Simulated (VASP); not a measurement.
# AlCo (P4/mmm) in VASP: a series of runs, part 2 of 2

VASP 6.6.1.

**3. Single point, PBE**

This run uses another cell than the first one, of the same volume but with other edges.

INCAR reads:

```
ALGO = Fast
EDIFF = 1E-6
ENCUT = 520
GGA = PE
ISIF = 2
ISMEAR = 0
LASPH = True
LCHARG = False
LREAL = False
LWAVE = False
NBANDS = 13
NELM = 100
PREC = Accurate
SIGMA = 0.15
```

KPOINTS reads:

```
k-points
0
Gamma
  24 24 24
```

POSCAR reads:

```
AlCo
1.0
    2.5408841081      0.0000000000      0.0000000000
    0.0000000000      2.5408841081      0.0000000000
    0.0000000000      0.0000000000      3.5928101288
Al Co
1 1
Direct
    0.0000000000      0.0000000000      0.0000000000
    0.5000000000      0.5000000000      0.5000000000
```

Potentials or basis: VASP PAW PBE potentials, release 64 (Al, Co).

The run is started by

```sh
> cat potpaw_PBE.64/Al/POTCAR potpaw_PBE.64/Co/POTCAR > POTCAR
> mpirun -np 1 vasp_std > vasp.out
```

Wall time 4 min (1 thread of Intel Xeon Platinum 8559C (Emerald Rapids), shared host); peak memory 0.46 GiB.

The run converged. Its results:

| Quantity | Value |
| --- | --- |
| Free energy | -11.4870 eV |
| Pressure | 6.6 GPa |
| Band gap on the k mesh | zero (bands 6 and 7 overlap by 3.03 eV) |

Stress tensor (GPa, compression positive):
```
 16.14   0.00   0.00
  0.00  16.14   0.00
  0.00   0.00 -12.54
```

Levels at points of the mesh, in eV from the Fermi level:
```csv
k point,band 3,band 4,band 5,band 6,band 7,band 8,band 9,band 10
"(0.00, 0.00, 0.00)",-2.52,-0.43,-0.43,-0.33,0.24,5.11,10.06,10.83
"(0.50, 0.00, 0.00)",-2.77,-2.03,-0.69,-0.22,1.43,5.32,6.70,8.22
"(0.50, 0.50, 0.00)",-1.96,-1.96,-0.64,-0.64,0.87,4.36,5.65,9.40
"(0.00, 0.00, 0.50)",-2.39,-1.26,-0.58,-0.58,0.25,9.48,12.09,13.59
"(0.50, 0.00, 0.50)",-2.84,-1.92,-0.81,-0.68,-0.36,2.46,3.03,15.72
"(0.50, 0.50, 0.50)",-3.23,-0.39,0.87,2.31,3.67,3.67,4.22,4.22
```

Caveat: the stress differs along the axes, from -13 to 16 GPa; the run has no spin polarisation. Spin polarisation is off, so any magnetic state and its effect on volume and gap are missing.

**4. Single point, PBE**

This run uses another cell than the first one, of the same volume but with other edges.

INCAR reads:

```
SYSTEM = AlCo
  PREC = Accurate
  ENCUT = 520
  EDIFF = 1E-7
  ISMEAR = 0
  SIGMA = 0.15
  LREAL = .FALSE.
  LASPH = .TRUE.
  NELM = 60
  ALGO = Fast
  ISIF = 2
  LWAVE = .FALSE.
  LCHARG = .TRUE.
  GGA = PE
  LELF = .TRUE.
  LVHAR = .TRUE.
  NBANDS = 13
```

KPOINTS reads:

```
Automatic mesh
0
G
  24 24 24
  0 0 0
```

POSCAR reads:

```
AlCo
1.0
    3.0106598083      0.0000000000      0.0000000000
    0.0000000000      3.0106598083      0.0000000000
    0.0000000000      0.0000000000      2.5590608371
Al Co
1 1
Direct
    0.0000000000      0.0000000000      0.0000000000
    0.5000000000      0.5000000000      0.5000000000
```

The run is started by

```sh
> cat potpaw_PBE.64/Al/POTCAR potpaw_PBE.64/Co/POTCAR > POTCAR
> mpirun -np 1 vasp_std > vasp.out
```

Run time: 3.2 min. Hardware: 1 thread of Intel Xeon Platinum 8559C (Emerald Rapids), shared host; peak memory 0.46 GiB.

Results (log left out):

```yaml
Free_energy: -11.7164 eV
Pressure: 3.9 GPa
Band_gap_on_the_k_mesh: zero (bands 6 and 7 overlap by 2.86 eV)
```

Stress tensor (GPa, compression positive):
```
-8.91  0.00  0.00
 0.00 -8.91  0.00
 0.00  0.00 29.38
```

Levels at points of the mesh, in eV from the Fermi level:
```
           k point  band 4  band 5  band 6  band 7  band 8  band 9
(0.00, 0.00, 0.00)   -1.01   -0.30   -0.30    4.24    4.24    8.26
(0.50, 0.00, 0.00)   -1.92   -0.72   -0.24   -0.08    7.92    8.84
(0.50, 0.50, 0.00)   -3.09   -0.65   -0.65   -0.34    1.58    2.64
(0.00, 0.00, 0.50)   -1.83   -1.83   -0.74    1.38    8.77    9.44
(0.50, 0.00, 0.50)   -1.64   -1.50   -1.43    0.02    3.44    4.11
(0.50, 0.50, 0.50)   -0.23    0.31    2.52    2.52    3.09    4.28
```

Caveat: the stress differs along the axes, from -9 to 29 GPa; the run has no spin polarisation. Spin polarisation is off, so any magnetic state and its effect on volume and gap are missing.

**5. Single point, PBE**

This run uses another cell than the first one, of the same volume but with other edges.

INCAR reads:

```
SYSTEM = AlCo
PREC     = Accurate       ! precision mode
ENCUT    = 520            ! plane-wave cutoff, eV
EDIFF    = 1E-7           ! SCF threshold, eV
ISMEAR   = 0              ! smearing method
SIGMA    = 0.15           ! smearing width, eV
LREAL    = .FALSE.        ! projectors in reciprocal space
LASPH    = .TRUE.         ! aspherical terms in the spheres
NELM     = 100            ! most SCF steps
ALGO     = Fast           ! electronic algorithm
ISIF     = 2              ! what is computed and relaxed
LWAVE    = .FALSE.        ! write WAVECAR
LCHARG   = .FALSE.        ! write CHGCAR
GGA      = PE             ! functional
NBANDS   = 13             ! bands
```

KPOINTS is that of step 4.

POSCAR reads:

```
AlCo
1.0
    2.6837429181      0.0000000000      0.0000000000
    0.0000000000      2.6837429181      0.0000000000
    0.0000000000      0.0000000000      3.2204915017
Al Co
1 1
Direct
    0.0000000000      0.0000000000      0.0000000000
    0.5000000000      0.5000000000      0.5000000000
```

The run is started by

```sh
> cat potpaw_PBE.64/Al/POTCAR potpaw_PBE.64/Co/POTCAR > POTCAR
> mpirun -np 1 vasp_std > vasp.out
```

Run time: 4.2 min. Hardware: 1 thread of Intel Xeon Platinum 8559C (Emerald Rapids), shared host; peak memory 0.46 GiB.

The run converged. Its results:

| Quantity | Value |
| --- | --- |
| Free energy | -11.8251 eV |
| Pressure | 2.8 GPa |
| Band gap on the k mesh | zero (bands 6 and 7 overlap by 2.90 eV) |

Stress tensor (GPa, compression positive):
```
 8.19  0.00  0.00
 0.00  8.19  0.00
 0.00  0.00 -8.12
```

Levels at points of the mesh, in eV from the Fermi level:
| k point | band 3 | band 4 | band 5 | band 6 | band 7 | band 8 | band 9 | band 10 |
| --- | --- | --- | --- | --- | --- | --- | --- | --- |
| (0.00, 0.00, 0.00) | -2.46 | -0.54 | -0.54 | -0.03 | 2.39 | 7.41 | 8.60 | 8.60 |
| (0.50, 0.00, 0.00) | -2.15 | -1.94 | -0.91 | -0.37 | 1.09 | 7.54 | 7.99 | 9.64 |
| (0.50, 0.50, 0.00) | -1.66 | -1.66 | -1.47 | -1.47 | 0.54 | 3.82 | 4.84 | 10.63 |
| (0.00, 0.00, 0.50) | -2.17 | -0.93 | -0.93 | -0.46 | 0.00 | 8.94 | 12.62 | 12.62 |
| (0.50, 0.00, 0.50) | -2.76 | -2.15 | -0.85 | -0.71 | -0.27 | 2.65 | 3.19 | 14.92 |
| (0.50, 0.50, 0.50) | -3.48 | -0.15 | 0.55 | 2.43 | 3.10 | 3.10 | 4.58 | 4.94 |

Caveat: the stress differs along the axes, from -8 to 8 GPa; the run has no spin polarisation.

**6. Single point, PBE**

This run uses another cell than the first one, of the same volume but with other edges.

INCAR reads:

```
SYSTEM = AlCo
ALGO = Fast ; EDIFF = 1E-6
ENCUT = 520 ; GGA = PE
ISIF = 2 ; ISMEAR = 0
LASPH = .True. ; LCHARG = .False.
LREAL = .False. ; LWAVE = .False.
NBANDS = 13 ; NELM = 100
PREC = Accurate ; SIGMA = 0.15
```

KPOINTS reads:

```
k-points
0
Gamma
  24 24 24
  0 0 0
```

POSCAR reads:

```
AlCo
1.0
    3.0981548877      0.0000000000      0.0000000000
    0.0000000000      3.0981548877      0.0000000000
    0.0000000000      0.0000000000      2.4165608124
Al Co
1 1
Direct
    0.0000000000      0.0000000000      0.0000000000
    0.5000000000      0.5000000000      0.5000000000
```

Potentials or basis: VASP PAW PBE potentials, release 64 (Al, Co).

The run is started by

```sh
> cat potpaw_PBE.64/Al/POTCAR potpaw_PBE.64/Co/POTCAR > POTCAR
> mpirun -np 1 vasp_std > vasp.out
```

Run time: 3.1 min. Hardware: 1 thread of Intel Xeon Platinum 8559C (Emerald Rapids), shared host; peak memory 0.46 GiB.

Results (log left out):

```yaml
Free_energy: -11.2976 eV
Pressure: 9.7 GPa
Band_gap_on_the_k_mesh: zero (bands 6 and 7 overlap by 2.94 eV)
```

Stress tensor (GPa, compression positive):
```
-11.05   0.00   0.00
  0.00 -11.05   0.00
  0.00   0.00  51.33
```

Levels at points of the mesh, in eV from the Fermi level:
```tsv
k point	band 4	band 5	band 6	band 7	band 8	band 9
(0.00, 0.00, 0.00)	-1.12	-0.03	-0.03	3.33	3.33	7.63
(0.50, 0.00, 0.00)	-2.07	-0.30	-0.23	0.01	7.25	7.88
(0.50, 0.50, 0.00)	-3.28	-0.40	-0.26	-0.26	1.03	2.20
(0.00, 0.00, 0.50)	-2.01	-1.66	-0.72	1.86	8.91	8.91
(0.50, 0.00, 0.50)	-1.84	-1.36	-0.87	0.05	4.07	4.36
(0.50, 0.50, 0.50)	-0.21	0.45	2.68	2.68	3.46	3.75
```

Caveat: the stress differs along the axes, from -11 to 51 GPa; the run has no spin polarisation. Spin polarisation is off, so any magnetic state and its effect on volume and gap are missing.

**7. Summary**

```csv
cell,further INCAR settings,gap on the mesh (eV),pressure (GPa)
"a = 3.201, b = 3.201, c = 2.263 Å, 2 atoms",ALGO = Fast; EDIFF = 1e-07; NBANDS = 13,none,19.9
"a = 2.541, b = 2.541, c = 3.593 Å, 2 atoms",ALGO = Fast; EDIFF = 1e-06; NBANDS = 13,none,6.6
"a = 3.011, b = 3.011, c = 2.559 Å, 2 atoms",ALGO = Fast; EDIFF = 1e-07; NBANDS = 13,none,3.9
"a = 2.684, b = 2.684, c = 3.220 Å, 2 atoms",ALGO = Fast; EDIFF = 1e-07; NBANDS = 13,none,2.8
"a = 3.098, b = 3.098, c = 2.417 Å, 2 atoms",ALGO = Fast; EDIFF = 1e-06; NBANDS = 13,none,9.7
```

Alike in all rows: task single point; level PBE; potentials or basis VASP PAW PBE potentials, release 64 (Al, Co); no spin polarisation; k mesh 24 × 24 × 24; cutoff (eV) 520; smearing gaussian 0.15 eV.

Caveats: the run has no spin polarisation; the stress differs along the axes, from -10 to 81 GPa (at least some runs); the stress differs along the axes, from -13 to 16 GPa (at least some runs); the stress differs along the axes, from -9 to 29 GPa (at least some runs); the stress differs along the axes, from -8 to 8 GPa (at least some runs); the stress differs along the axes, from -11 to 51 GPa (at least some runs).

Absolute energies hang on the potentials; compare differences alone.
